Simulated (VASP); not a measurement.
Bi4Au7 (a cell with a defect), 11 atoms in the cell. The cell holds a defect, 11 atoms: a = 5.731 Å, b = 5.765 Å, c = 8.115 Å, α = 89.08°, β = 88.39°, γ = 90.52°. 

```yaml
Program: VASP 6.6.1
Task: single point
Functional: PBE
Potentials_or_basis: VASP PAW PBE potentials, release 64 (Bi_d, Au)
Cutoff: 400 eV
k_mesh: 3 × 3 × 2
Occupations: gaussian, width 0.1 eV
Spin: no spin polarisation
Dipole_correction: no
Further_INCAR_settings: ALGO = Normal; EDIFF = 1e-06; NBANDS = 80
```

Potentials or basis: VASP PAW PBE potentials, release 64 (Bi_d, Au).

Command:

```sh
$ cat potpaw_PBE.64/Bi_d/POTCAR potpaw_PBE.64/Au/POTCAR > POTCAR
$ mpirun -np 1 vasp_std > vasp.out
```

Hardware: 1 thread of Intel Xeon 8259CL, with other jobs on the host.

Problem. Estimate the wall time of this run.

Solution. Run time: 4.2 min on 1 thread of Intel Xeon 8259CL, with other jobs on the host, peak memory 0.33 GiB. Counts: scf iterations 14, k points 10.
